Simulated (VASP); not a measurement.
# In2SbAs (P-4m2) in VASP: single point with PBE

Aim: the single point of In2SbAs with PBE.

Program: VASP 6.6.1. These are calculated values, not measurements. Logs are shortened: lines on timing, memory, paths and dates and some standing lists are left out, and cuts for length are marked.

**1. The cell of the first run**

The structure is tetragonal, space group P-4m2 (No. 115). Conventional cell: a = 4.533 Å, b = 4.533 Å, c = 6.417 Å, α = 90.00°, β = 90.00°, γ = 90.00°. Within 3.6 Å of In (site symmetry 2mm) lie 2 As at 2.72 Å and 2 Sb at 2.84 Å. Sb (site symmetry -4m2) has 4 In at 2.84 Å within 3.7 Å. As (site symmetry -4m2) has 4 In at 2.72 Å within 3.6 Å.

**2. Single point, PBE**

Input file INCAR:

```
PREC = Accurate
ENCUT = 520
EDIFF = 1E-6
ISMEAR = 0
SIGMA = 0.1
LREAL = False
LASPH = True
NELM = 100
ALGO = Normal
ISIF = 2
LWAVE = False
LCHARG = True
GGA = PE
LELF = True
LVHAR = True
NBANDS = 26
```

Input file KPOINTS:

```
regular mesh
0
Gamma
  4 4 4
```

Input file POSCAR:

```
In2SbAs
1.0
    4.5326092000      0.0000000000      0.0000000000
    0.0000000000      4.5326092000      0.0000000000
    0.0000000000      0.0000000000      6.4173243000
In Sb As
2 1 1
Direct
    0.5000000000      0.0000000000      0.7664570000
    0.0000000000      0.5000000000      0.2335430000
    0.0000000000      0.0000000000      0.5000000000
    0.5000000000      0.5000000000      0.0000000000
```

Potentials or basis: VASP PAW PBE potentials, release 64 (In_d, Sb, As).

Started as:

```sh
$ cat potpaw_PBE.64/In_d/POTCAR potpaw_PBE.64/Sb/POTCAR potpaw_PBE.64/As/POTCAR > POTCAR
$ mpirun -np 1 vasp_std > vasp.out
```

OUTCAR:

```text
PREC = Accurate
   ENCUT = 520
   EDIFF = 1E-6
   ISMEAR = 0
   LREAL = False
   LASPH = True
   NELM = 100
   ISIF = 2
   GGA = PE

 ion  position               nearest neighbor table
   1  0.500  0.000  0.766-   4 2.72   4 2.72   3 2.84   3 2.84
   2  0.000  0.500  0.234-   4 2.72   4 2.72   3 2.84   3 2.84
   3  0.000  0.000  0.500-   1 2.84   2 2.84   2 2.84   1 2.84
   4  0.500  0.500  0.000-   1 2.72   2 2.72   1 2.72   2 2.72

  LATTYP: Found a simple tetragonal cell.
 ALAT       =     4.5326092000
 C/A-ratio  =     1.4158123979

  Lattice vectors:

 A1 = (   4.5326092000,   0.0000000000,   0.0000000000)
 A2 = (   0.0000000000,   4.5326092000,   0.0000000000)
 A3 = (   0.0000000000,   0.0000000000,   6.4173243000)

Analysis of symmetry for initial positions (statically):
=====================================================================
 Subroutine PRICEL returns:
 Original cell was already a primitive cell.

 Routine SETGRP: Setting up the symmetry group for a
 simple tetragonal supercell.

 Subroutine GETGRP returns: Found  8 space group operations
 (whereof  8 operations were pure point group operations)
 out of a pool of 16 trial point group operations.

The static configuration has the point symmetry D_2d.

Analysis of symmetry for dynamics (positions and initial velocities):
=====================================================================
 Subroutine PRICEL returns:
 Original cell was already a primitive cell.

 Routine SETGRP: Setting up the symmetry group for a
 simple tetragonal supercell.

 Subroutine GETGRP returns: Found  8 space group operations
 (whereof  8 operations were pure point group operations)
 out of a pool of 16 trial point group operations.

The dynamic configuration has the point symmetry D_2d.

 Subroutine INISYM returns: Found  8 space group operations
 (whereof  8 operations are pure point group operations),
 and found     1 'primitive' translations

----------------------------------------------------------------------------------------

                                     Primitive cell

  volume of cell :     131.8410

  direct lattice vectors                    reciprocal lattice vectors
     4.532609200  0.000000000  0.000000000     0.220623477  0.000000000  0.000000000
     0.000000000  4.532609200  0.000000000     0.000000000  0.220623477  0.000000000
     0.000000000  0.000000000  6.417324300     0.000000000  0.000000000  0.155828185

  length of vectors
     4.532609200  4.532609200  6.417324300     0.220623477  0.220623477  0.155828185

  position of ions in fractional coordinates (direct lattice)
     0.500000000  0.000000000  0.766457000
     0.000000000  0.500000000  0.233543000
     0.000000000  0.000000000  0.500000000
     0.500000000  0.500000000  0.000000000

  ion indices of the primitive-cell ions
   primitive index   ion index
                 1           1
                 2           2
                 3           3
                 4           4

----------------------------------------------------------------------------------------

 KPOINTS: regular mesh

Automatic generation of k-mesh.
 Grid dimensions read from file:
 generate k-points for:    4    4    4

 Generating k-lattice:

  Cartesian coordinates                     Fractional coordinates (reciprocal lattice)
     0.055155869  0.000000000  0.000000000     0.250000000  0.000000000  0.000000000
     0.000000000  0.055155869  0.000000000     0.000000000  0.250000000  0.000000000
     0.000000000  0.000000000  0.038957046     0.000000000  0.000000000  0.250000000

  Length of vectors
     0.055155869  0.055155869  0.038957046

  Shift w.r.t. Gamma in fractional coordinates (k-lattice)
     0.000000000  0.000000000  0.000000000

 Subroutine IBZKPT returns following result:
 ===========================================

 Found     18 irreducible k-points:

 Following reciprocal coordinates:
            Coordinates               Weight
  0.000000  0.000000  0.000000      1.000000
  0.250000  0.000000  0.000000      4.000000
  0.500000  0.000000  0.000000      2.000000
  0.250000  0.250000  0.000000      4.000000
  0.500000  0.250000  0.000000      4.000000
  0.500000  0.500000  0.000000      1.000000
[... 10 lines left out ...]
  0.500000  0.250000  0.500000      4.000000
  0.500000  0.500000  0.500000      1.000000
   k-points           NKPTS =     18   k-points in BZ     NKDIM =     18   number of bands    NBANDS=     26
   number of dos      NEDOS =    301   number of ions     NIONS =      4
   total plane-waves  NPLWV =  62208
   dimension x,y,z NGX =    36 NGY =   36 NGZ =   48
   dimension x,y,z NGXF=    72 NGYF=   72 NGZF=   96
   ions per type =               2   1   1
   NGX,Y,Z   is equivalent  to a cutoff of  13.20, 13.20, 12.43 a.u.
   NGXF,Y,Z  is equivalent  to a cutoff of  26.41, 26.41, 24.87 a.u.
 SYSTEM =  unknown system
   PREC   = accura    normal or accurate (medium, high low for compatibility)
   ISTART =      0    job   : 0-new  1-cont  2-samecut
   ICHARG =      2    charge: 1-file 2-atom 10-const
   ISPIN  =      1    spin polarized calculation?
   LNONCOLLINEAR =      F non collinear calculations
   LSORBIT =      F    spin-orbit coupling
   LASPH  =      T    aspherical Exc in radial PAW
   ENCUT  =  520.0 eV  38.22 Ry    6.18 a.u.   8.43  8.43 11.93*2*pi/ulx,y,z
   NELM   =    100;   NELMIN=  2; NELMDL= -5     # of ELM steps
   EDIFF  = 0.1E-05   stopping-criterion for ELM
   LREAL  =      F    real-space projection
   EDIFFG = 0.1E-04   stopping-criterion for IOM
   NSW    =      0    number of steps for IOM
   IBRION =     -1    ionic relax: 0-MD 1-quasi-New 2-CG
   NFREE  =      0    steps in history (QN), initial steepest desc. (CG)
   ISIF   =      2    stress and relaxation
   ISYM   =      2    0-nonsym 1-usesym 2-fastsym
   POTIM  = 0.5000    time-step for ionic-motion
   TEBEG  =    0.0;   TEEND  =   0.0 temperature during run
   PSTRESS=    0.0 pullay stress
   NELECT =      36.0000    total number of electrons
   NUPDOWN=      -1.0000    fix difference up-down
   EMIN   =  10.00;   EMAX   =-10.00  energy-range for DOS
   EFERMI =   0.00;   METHOD = LEGACY
   ISMEAR =     0;   SIGMA  =   0.10  broadening in eV -4-tet -1-fermi 0-gaus
   EFERMI_NEDOS =   21; number of points for ismear=-14 and -15
   IALGO  =     38    algorithm
   IMIX   =      4    mixing-type and parameters
     AMIX     =   0.40;   BMIX     =  1.00
     AMIX_MAG =   1.60;   BMIX_MAG =  1.00
  volume/ion in A,a.u.               =      32.96       222.43
  Fermi-wavevector in a.u.,A,eV,Ry     =   1.062084  2.007048 15.347673  1.128022
  Thomas-Fermi vector in A             =   2.197522
   LORBIT       =      0    0 simple, 1 ext, 2 COOP (PROOUT), +10 PAW based schemes
   GGA     = PE    functional components
   LHFCALC =     F    Hartree Fock is set to
   AEXX    =    0.0000 exact exchange contribution
   IVDW    =     0    specifies the selected vdW correction
   LEPSILON=     F    determine dielectric tensor
   LRPA    =     F    only Hartree local field effects (RPA)
 non-spin polarized calculation
 Gauss-broadening in eV      SIGMA  =   0.10
  energy-cutoff  :      520.00
  volume of cell :      131.84
 maximum number of plane-waves:      3579
 NGX is ok and might be reduce to    36
   NGX = 17   NGY = 17   NGZ = 23

 number of electron      36.0000010 magnetization

 Free energy of the ion-electron system (eV)
  ---------------------------------------------------
  ext. energy  EPLUGINS =         0.00000000
  ---------------------------------------------------
  free energy    TOTEN  =       -14.49727405 eV

  energy without entropy =      -14.49496562  energy(sigma->0) =      -14.49611984

 E-fermi :   4.2407     XC(G=0):  -8.5799

 val. band max:        4.2308871961   @ k =   0.0000   0.0000   0.0000
 cond. band min:       4.4146765439   @ k =   0.5000   0.0000   0.5000
 fundamental gap:      0.1837893478
 Fermi energy:         4.2407222480

 k-point     1 :       0.0000    0.0000    0.0000
  band No.  band energies     occupation
      1     -10.3184      2.00000
      2     -10.2278      2.00000
      3     -10.2278      2.00000
      4     -10.2202      2.00000
      5     -10.1782      2.00000
      6     -10.1782      2.00000
[... 18 lines left out ...]
     25      10.4800      0.00000
     26      12.3089      0.00000

 k-point     2 :       0.2500    0.0000    0.0000
  band No.  band energies     occupation
      1     -10.3081      2.00000
      2     -10.2474      2.00000
      3     -10.2211      2.00000
      4     -10.2117      2.00000
      5     -10.1879      2.00000
      6     -10.1850      2.00000
[... 18 lines left out ...]
     25      10.5981      0.00000
     26      10.7980      0.00000

 k-point     3 :       0.5000    0.0000    0.0000
  band No.  band energies     occupation
      1     -10.2991      2.00000
      2     -10.2680      2.00000
      3     -10.2097      2.00000
      4     -10.2081      2.00000
      5     -10.1965      2.00000
      6     -10.1910      2.00000
[... 18 lines left out ...]
     25       9.2932      0.00000
     26       9.3862      0.00000

 k-point     4 :       0.2500    0.2500    0.0000
  band No.  band energies     occupation
      1     -10.3099      2.00000
      2     -10.2719      2.00000
      3     -10.2078      2.00000
      4     -10.1992      2.00000
      5     -10.1948      2.00000
      6     -10.1776      2.00000
[... 18 lines left out ...]
     25       9.7677      0.00000
     26       9.9068      0.00000
[... 322 lines left out ...]
      1     -10.3001      2.00000
      2     -10.2663      2.00000
      3     -10.2166      2.00000
      4     -10.2007      2.00000
      5     -10.1987      2.00000
      6     -10.1884      2.00000
[... 18 lines left out ...]
     25       9.1787      0.00000
     26       9.3575      0.00000

 k-point    17 :       0.5000    0.2500    0.5000
  band No.  band energies     occupation
      1     -10.3111      2.00000
      2     -10.2770      2.00000
      3     -10.2167      2.00000
      4     -10.1940      2.00000
      5     -10.1919      2.00000
      6     -10.1838      2.00000
[... 18 lines left out ...]
     25      10.4259      0.00000
     26      10.5400      0.00000

 k-point    18 :       0.5000    0.5000    0.5000
  band No.  band energies     occupation
      1     -10.3246      2.00000
      2     -10.2865      2.00000
      3     -10.2160      2.00000
      4     -10.1796      2.00000
      5     -10.1796      2.00000
      6     -10.1783      2.00000
[... 18 lines left out ...]
     25       9.6664      0.00000
     26       9.6664      0.00000

------------------------ aborting loop because EDIFF is reached ----------------------------------------

  FORCE on cell =-STRESS in cart. coord.  units (eV):
  Direction    XX          YY          ZZ          XY          YZ          ZX
  --------------------------------------------------------------------------------------
  -------------------------------------------------------------------------------------
  Total        0.2869369      0.2869369     -0.1428716      0.0000000      0.0000000      0.0000000
  in kB        3.4869554      3.4869554     -1.7362252      0.0000000      0.0000000      0.0000000
  external PRESSURE =       1.7458952 kB  Pullay stress =       0.0000000 kB

 VOLUME and BASIS-vectors are now :
 -----------------------------------------------------------------------------
  energy-cutoff  :      520.00
  volume of cell :      131.84
      direct lattice vectors                 reciprocal lattice vectors
     4.532609200  0.000000000  0.000000000     0.220623477  0.000000000  0.000000000
     0.000000000  4.532609200  0.000000000     0.000000000  0.220623477  0.000000000
     0.000000000  0.000000000  6.417324300     0.000000000  0.000000000  0.155828185

 POSITION                                       TOTAL-FORCE (eV/Angst)
 -----------------------------------------------------------------------------------
      2.26630      0.00000      4.91860         0.000000      0.000000      0.008152
      0.00000      2.26630      1.49872        -0.000000      0.000000     -0.008152
      0.00000      0.00000      3.20866        -0.000000      0.000000      0.000000
      2.26630      2.26630      0.00000        -0.000000     -0.000000      0.000000
 -----------------------------------------------------------------------------------
    total drift:                                0.000000      0.000000     -0.000000

  FREE ENERGIE OF THE ION-ELECTRON SYSTEM (eV)
  ---------------------------------------------------
  free  energy   TOTEN  =       -14.4972740534 eV

  energy  without entropy=      -14.4949656205  energy(sigma->0) =      -14.49611984
```

Wall time 38 s (1 thread of AMD EPYC 9R45 (Zen 5), shared host); peak memory 0.23 GiB.

Results:

| Property | Result |
| --- | --- |
| Free energy | -14.4973 eV |
| Pressure | 0.2 GPa |
| Largest force | 0.008 eV/Å |
| Band gap on the k mesh | zero (filled and empty bands touch) |

Forces in eV/Å, atoms in the order of the input:
```
In   0.000  0.000  0.008
In   0.000  0.000 -0.008
Sb   0.000  0.000  0.000
As   0.000  0.000  0.000
```

Levels at points of the mesh, in eV from the Fermi level:
```
           k point  band 16  band 17  band 18  band 19  band 20  band 21
(0.00, 0.00, 0.00)    -0.75    -0.08    -0.01    -0.01     1.57     1.60
(0.50, 0.00, 0.00)    -2.54    -1.36    -0.66     1.69     2.44     4.20
(0.50, 0.50, 0.00)    -2.14    -2.14    -2.01     1.34     1.58     1.59
(0.00, 0.00, 0.50)    -1.68    -1.01    -1.01     1.61     1.86     2.26
(0.50, 0.00, 0.50)    -0.98    -0.96    -0.59     0.17     0.87     3.99
(0.50, 0.50, 0.50)    -2.69    -2.59    -2.58     3.42     3.42     3.88
```

Caveat: spin-orbit coupling is left out, which moves the levels of the heavy elements.
